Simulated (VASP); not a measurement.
BeBr:

```
Be Br
1.0
     3.48842    0.00000    0.00000
     0.00000    3.48842    0.00000
     0.00000    0.00000    3.48842
Be Br
1 1
Direct
  0.00000 0.00000 0.00000
  0.50000 0.50000 0.50000
```

* Program: VASP 6.6.1
* Task: relaxation of cell and atoms
* Functional: PBE
* Potentials or basis: VASP PAW PBE potentials, release 64 (Be, Br)
* Cutoff: 600 eV
* k mesh: 5 × 5 × 5
* Occupations: fermi-dirac, width 0.1 eV
* Spin: no spin polarisation

At the start: pressure -4.3 GPa; volume 21.23 Å³/atom.

Question: Where does the relaxation end?

Answer: Over 7 steps the energy falls by 79.5 meV/atom and the volume is 16.87 Å³/atom (-20.5 %); space group Pm-3m (No. 221, to 0.1 Å) before and after.

The path:
```
step  energy change (eV)  largest force (eV/Å)  pressure (GPa)  volume (Å³)
   1              0.0000                0.0000           -4.34        42.45
   2             -0.0784                0.0000           -3.21        39.01
   3             -0.1484                0.0000            2.57        32.35
   4             -0.1526                0.0000           -1.68        34.91
   5             -0.1590                0.0000           -0.17        33.84
   6             -0.1590                0.0000            0.10        33.68
   7             -0.1591                0.0000           -0.02        33.74
```

Final structure:
```yaml
crystal:
  lattice:
    - [3.23140, 0.00000, 0.00000]
    - [0.00000, 3.23140, 0.00000]
    - [0.00000, 0.00000, 3.23140]
  atoms:
    - { symbol: Be, position: [0.00000, 0.00000, 0.00000] }
    - { symbol: Br, position: [0.50000, 0.50000, 0.50000] }
```

Caveat: the k points lie up to 0.39 Å⁻¹ apart in the final cell, too coarse for converged energies and pressures of a metal; the volume moved by over 15 % at a fixed basis, so the end points are rough; an odd number of electrons without spin polarisation forces a metal; a magnetic or distorted state may lie lower.

The PBE cell relaxation behind this (2 atoms in its input) needed 39 s of wall time on one MPI rank of Intel Xeon (Emerald Rapids). Launch command: `mpirun -np 1 vasp_std > vasp.out`. The host was shared with other jobs.
